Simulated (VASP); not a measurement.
# Zr in VASP: single point with LDA

Aim: the single point of Zr with LDA.

All numbers are computed with VASP 6.6.1; they aren't measurements. Logs are shortened: lines on timing, memory, paths and dates and some standing lists are left out, and cuts for length are marked.

**1. The cell of the first run**

The cell holds a sublattice, 2 atoms: a = 3.233 Å, b = 3.233 Å, c = 7.997 Å, α = 78.34°, β = 78.34°, γ = 60.00°.

**2. Single point, LDA**

Input file INCAR:

```
SYSTEM = Zr
PREC = Accurate ; ENCUT = 400
EDIFF = 1E-6 ; ISMEAR = 0
SIGMA = 0.1 ; LREAL = .FALSE.
LASPH = .TRUE. ; NELM = 120
ALGO = Normal ; ISIF = 2
LWAVE = .FALSE. ; LCHARG = .FALSE.
GGA = CA ; NBANDS = 19
GGA_COMPAT = .FALSE.
```

Input file KPOINTS:

```
Automatic mesh
0
G
  12 12 12
  0 0 0
```

Input file POSCAR:

```
Zr
1.0
   -1.6165239216      2.7999015638      0.0000000000
   -3.2330478432      0.0000000000      0.0000000000
   -1.6165239216      0.9333005213      7.7765134945
Zr
2
Direct
    0.7805732300      0.7805732300      0.6582803100
    0.2194267700      0.2194267700      0.3417196900
```

Potentials or basis: VASP PAW LDA potentials, release 64 (Zr_sv).

On the command line:

```
$ cat potpaw_LDA.64/Zr_sv/POTCAR > POTCAR
$ mpirun -np 1 vasp_std > vasp.out
```

OUTCAR:

```text
SYSTEM = Zr
   PREC = Accurate
   ENCUT = 400
   EDIFF = 1E-6
   ISMEAR = 0
   LREAL = .FALSE.
   LASPH = .TRUE.
   NELM = 120
   ISIF = 2
   GGA = CA

 ion  position               nearest neighbor table
   1  0.781  0.781  0.658-   2 3.09   2 3.09   2 3.09
   2  0.219  0.219  0.342-   1 3.09   1 3.09   1 3.09

  LATTYP: Found a trigonal (rhomboedric) cell.
 ALAT       =     7.9973971755
 COS(alpha) =     0.9182859121

  Lattice vectors:

 A1 = (   0.0000000000,  -1.8666010425,   7.7765134945)
 A2 = (   1.6165239216,   0.9333005213,   7.7765134945)
 A3 = (  -1.6165239216,   0.9333005213,   7.7765134945)

Analysis of symmetry for initial positions (statically):
=====================================================================
 Subroutine PRICEL returns:
 Original cell was already a primitive cell.

 Routine SETGRP: Setting up the symmetry group for a
 trigonal (rhombohedral) supercell.

 Subroutine GETGRP returns: Found 12 space group operations
 (whereof 12 operations were pure point group operations)
 out of a pool of 12 trial point group operations.

The static configuration has the point symmetry D_3d.

Analysis of symmetry for dynamics (positions and initial velocities):
=====================================================================
 Subroutine PRICEL returns:
 Original cell was already a primitive cell.

 Routine SETGRP: Setting up the symmetry group for a
 trigonal (rhombohedral) supercell.

 Subroutine GETGRP returns: Found 12 space group operations
 (whereof 12 operations were pure point group operations)
 out of a pool of 12 trial point group operations.

The dynamic configuration has the point symmetry D_3d.

 Subroutine INISYM returns: Found 12 space group operations
 (whereof 12 operations are pure point group operations),
 and found     1 'primitive' translations

----------------------------------------------------------------------------------------

                                     Primitive cell

  volume of cell :      70.3947

  direct lattice vectors                    reciprocal lattice vectors
    -1.616523922  2.799901564  0.000000000     0.000000000  0.357155413 -0.042864110
    -3.233047843  0.000000000  0.000000000    -0.309305661 -0.178577707 -0.042864110
    -1.616523922  0.933300521  7.776513494     0.000000000  0.000000000  0.128592331

  length of vectors
     3.233047843  3.233047843  7.997397175     0.359718391  0.359718391  0.128592331

  position of ions in fractional coordinates (direct lattice)
     0.780573230  0.780573230  0.658280310
     0.219426770  0.219426770  0.341719690

  ion indices of the primitive-cell ions
   primitive index   ion index
                 1           1
                 2           2

----------------------------------------------------------------------------------------

 KPOINTS: Automatic mesh

Automatic generation of k-mesh.
 Grid dimensions read from file:
 generate k-points for:   12   12   12

 Generating k-lattice:

  Cartesian coordinates                     Fractional coordinates (reciprocal lattice)
     0.000000000  0.029762951 -0.003572009     0.083333333  0.000000000  0.000000000
    -0.025775472 -0.014881476 -0.003572009    -0.000000000  0.083333333  0.000000000
     0.000000000  0.000000000  0.010716028     0.000000000  0.000000000  0.083333333

  Length of vectors
     0.029976533  0.029976533  0.010716028

  Shift w.r.t. Gamma in fractional coordinates (k-lattice)
     0.000000000  0.000000000  0.000000000

 Subroutine IBZKPT returns following result:
 ===========================================

 Found    189 irreducible k-points:

 Following reciprocal coordinates:
            Coordinates               Weight
  0.000000  0.000000  0.000000      1.000000
  0.083333  0.000000 -0.000000      6.000000
  0.166667  0.000000  0.000000      6.000000
  0.250000  0.000000 -0.000000      6.000000
  0.333333  0.000000  0.000000      6.000000
  0.416667  0.000000 -0.000000      6.000000
[... 16 lines left out ...]
  0.500000  0.166667 -0.000000     12.000000
 -0.416667  0.166667 -0.000000     12.000000
 [... further k-points ...]
   k-points           NKPTS =    189   k-points in BZ     NKDIM =    189   number of bands    NBANDS=     19
   number of dos      NEDOS =    301   number of ions     NIONS =      2
   total plane-waves  NPLWV =  31104
   dimension x,y,z NGX =    24 NGY =   24 NGZ =   54
   dimension x,y,z NGXF=    48 NGYF=   48 NGZF=  108
   ions per type =               2
   NGX,Y,Z   is equivalent  to a cutoff of  12.34, 12.34, 11.23 a.u.
   NGXF,Y,Z  is equivalent  to a cutoff of  24.68, 24.68, 22.45 a.u.
 SYSTEM =  Zr
   PREC   = accura    normal or accurate (medium, high low for compatibility)
   ISTART =      0    job   : 0-new  1-cont  2-samecut
   ICHARG =      2    charge: 1-file 2-atom 10-const
   ISPIN  =      1    spin polarized calculation?
   LNONCOLLINEAR =      F non collinear calculations
   LSORBIT =      F    spin-orbit coupling
   LASPH  =      T    aspherical Exc in radial PAW
   ENCUT  =  400.0 eV  29.40 Ry    5.42 a.u.   5.27  5.27 13.04*2*pi/ulx,y,z
   NELM   =    120;   NELMIN=  2; NELMDL= -5     # of ELM steps
   EDIFF  = 0.1E-05   stopping-criterion for ELM
   LREAL  =      F    real-space projection
   EDIFFG = 0.1E-04   stopping-criterion for IOM
   NSW    =      0    number of steps for IOM
   IBRION =     -1    ionic relax: 0-MD 1-quasi-New 2-CG
   NFREE  =      0    steps in history (QN), initial steepest desc. (CG)
   ISIF   =      2    stress and relaxation
   ISYM   =      2    0-nonsym 1-usesym 2-fastsym
   POTIM  = 0.5000    time-step for ionic-motion
   TEBEG  =    0.0;   TEEND  =   0.0 temperature during run
   PSTRESS=    0.0 pullay stress
   NELECT =      24.0000    total number of electrons
   NUPDOWN=      -1.0000    fix difference up-down
   EMIN   =  10.00;   EMAX   =-10.00  energy-range for DOS
   EFERMI =   0.00;   METHOD = LEGACY
   ISMEAR =     0;   SIGMA  =   0.10  broadening in eV -4-tet -1-fermi 0-gaus
   EFERMI_NEDOS =   21; number of points for ismear=-14 and -15
   IALGO  =     38    algorithm
   IMIX   =      4    mixing-type and parameters
     AMIX     =   0.40;   BMIX     =  1.00
     AMIX_MAG =   1.60;   BMIX_MAG =  1.00
  volume/ion in A,a.u.               =      35.20       237.52
  Fermi-wavevector in a.u.,A,eV,Ry     =   1.143664  2.161213 17.795991  1.307968
  Thomas-Fermi vector in A             =   2.280359
   LORBIT       =      0    0 simple, 1 ext, 2 COOP (PROOUT), +10 PAW based schemes
   GGA     = CA    functional components
   LHFCALC =     F    Hartree Fock is set to
   AEXX    =    0.0000 exact exchange contribution
   IVDW    =     0    specifies the selected vdW correction
   LEPSILON=     F    determine dielectric tensor
   LRPA    =     F    only Hartree local field effects (RPA)
 non-spin polarized calculation
 Gauss-broadening in eV      SIGMA  =   0.10
  energy-cutoff  :      400.00
  volume of cell :       70.39
 maximum number of plane-waves:      1298
 NGX is ok and might be reduce to    24

 number of electron      23.9999999 magnetization

 Free energy of the ion-electron system (eV)
  ---------------------------------------------------
  ext. energy  EPLUGINS =         0.00000000
  ---------------------------------------------------
  free energy    TOTEN  =       -16.69014729 eV

  energy without entropy =      -16.66722621  energy(sigma->0) =      -16.67868675

 E-fermi :   4.6266     XC(G=0):  -9.0239

 val. band max:        4.6250219558   @ k =   0.5000   0.3333  -0.0000
 cond. band min:       4.6273081749   @ k =  -0.1667  -0.1667   0.1667
 fundamental gap:      0.0022862191
 Fermi energy:         4.6266481535

 k-point     1 :       0.0000    0.0000    0.0000
  band No.  band energies     occupation
      1     -44.1813      2.00000
      2     -44.0742      2.00000
      3     -22.6713      2.00000
      4     -22.0540      2.00000
      5     -21.9529      2.00000
      6     -21.9529      2.00000
[... 11 lines left out ...]
     18       7.5041      0.00000
     19       7.5041      0.00000

 k-point     2 :       0.0833    0.0000   -0.0000
  band No.  band energies     occupation
      1     -44.1741      2.00000
      2     -44.0702      2.00000
      3     -22.6588      2.00000
      4     -22.0854      2.00000
      5     -21.9710      2.00000
      6     -21.9667      2.00000
[... 11 lines left out ...]
     18       7.4269      0.00000
     19       7.4850      0.00000

 k-point     3 :       0.1667    0.0000    0.0000
  band No.  band energies     occupation
      1     -44.1540      2.00000
      2     -44.0594      2.00000
      3     -22.6265      2.00000
      4     -22.1949      2.00000
      5     -22.0218      2.00000
      6     -22.0036      2.00000
[... 11 lines left out ...]
     18       7.3485      0.00000
     19       7.6409      0.00000

 k-point     4 :       0.2500    0.0000   -0.0000
  band No.  band energies     occupation
      1     -44.1256      2.00000
      2     -44.0455      2.00000
      3     -22.5917      2.00000
      4     -22.3572      2.00000
      5     -22.1588      2.00000
      6     -22.0522      2.00000
[... 11 lines left out ...]
     18       7.6522      0.00000
     19       7.9679      0.00000

 k-point     5 :       0.3333    0.0000    0.0000
  band No.  band energies     occupation
      1     -44.0952      2.00000
      2     -44.0333      2.00000
      3     -22.5946      2.00000
      4     -22.5165      2.00000
      5     -22.2502      2.00000
      6     -22.0993      2.00000
[... 11 lines left out ...]
     18       8.2983      0.00000
     19       8.4077      0.00000
[... 334 lines left out ...]
      2     -44.0391      2.00000
      3     -22.5787      2.00000
      4     -22.3912      2.00000
      5     -22.2459      2.00000
      6     -22.0598      2.00000
[... 11 lines left out ...]
     18       7.8349      0.00000
     19       8.2790      0.00000

 k-point    22 :       0.4167    0.1667   -0.0000
  band No.  band energies     occupation
      1     -44.0834      2.00000
      2     -44.0295      2.00000
      3     -22.5850      2.00000
      4     -22.4974      2.00000
      5     -22.3036      2.00000
      6     -22.1278      2.00000
[... 11 lines left out ...]
     18       8.1987      0.00000
     19       9.2808      0.00000

 k-point    23 :       0.5000    0.1667   -0.0000
  band No.  band energies     occupation
      1     -44.0607      2.00000
      2     -44.0251      2.00000
      3     -22.6208      2.00000
      4     -22.5709      2.00000
      5     -22.3019      2.00000
      6     -22.1975      2.00000
[... 11 lines left out ...]
     18       8.2808      0.00000
     19      10.1783      0.00000

 k-point    24 :      -0.4167    0.1667   -0.0000
  band No.  band energies     occupation
      1     -44.0508      2.00000
      2     -44.0251      2.00000
      3     -22.6428      2.00000
      4     -22.5931      2.00000
      5     -22.2898      2.00000
      6     -22.2307      2.00000
[... 11 lines left out ...]
     18       8.2223      0.00000
     19      10.5004      0.00000

 [... further k-points ...]

------------------------ aborting loop because EDIFF is reached ----------------------------------------

  FORCE on cell =-STRESS in cart. coord.  units (eV):
  Direction    XX          YY          ZZ          XY          YZ          ZX
  --------------------------------------------------------------------------------------
  -------------------------------------------------------------------------------------
  Total       -3.2631870     -3.2631870     -3.5602338      0.0000000     -0.0000000      0.0000000
  in kB      -74.2698788    -74.2698788    -81.0306404      0.0000000     -0.0000000      0.0000000
  external PRESSURE =     -76.5234660 kB  Pullay stress =       0.0000000 kB

 VOLUME and BASIS-vectors are now :
 -----------------------------------------------------------------------------
  energy-cutoff  :      400.00
  volume of cell :       70.39
      direct lattice vectors                 reciprocal lattice vectors
    -1.616523922  2.799901564  0.000000000     0.000000000  0.357155413 -0.042864110
    -3.233047843  0.000000000  0.000000000    -0.309305661 -0.178577707 -0.042864110
    -1.616523922  0.933300521  7.776513494     0.000000000  0.000000000  0.128592331

 POSITION                                       TOTAL-FORCE (eV/Angst)
 -----------------------------------------------------------------------------------
     -4.84957      2.79990      5.11913        -0.000000     -0.000000     -0.692065
     -1.61652      0.93330      2.65739         0.000000      0.000000      0.692065
 -----------------------------------------------------------------------------------
    total drift:                               -0.000000      0.000000      0.000000

  FREE ENERGIE OF THE ION-ELECTRON SYSTEM (eV)
  ---------------------------------------------------
  free  energy   TOTEN  =       -16.6901472897 eV

  energy  without entropy=      -16.6672262089  energy(sigma->0) =      -16.67868675
```

It took 95 s on 1 thread of Intel Xeon (Emerald Rapids), shared host; peak memory 0.25 GiB.

Results:

| Property | Result |
| --- | --- |
| Free energy | -16.6901 eV |
| Pressure | -7.7 GPa |
| Largest force | 0.692 eV/Å |
| Band gap on the k mesh | zero (bands 12 and 13 overlap by 1.06 eV) |

Forces in eV/Å, atoms in the order of the input:
```
Zr   0.000  0.000 -0.692
Zr   0.000  0.000  0.692
```

Stress tensor (GPa, compression positive):
```
-7.43  0.00  0.00
 0.00 -7.43  0.00
 0.00  0.00 -8.10
```
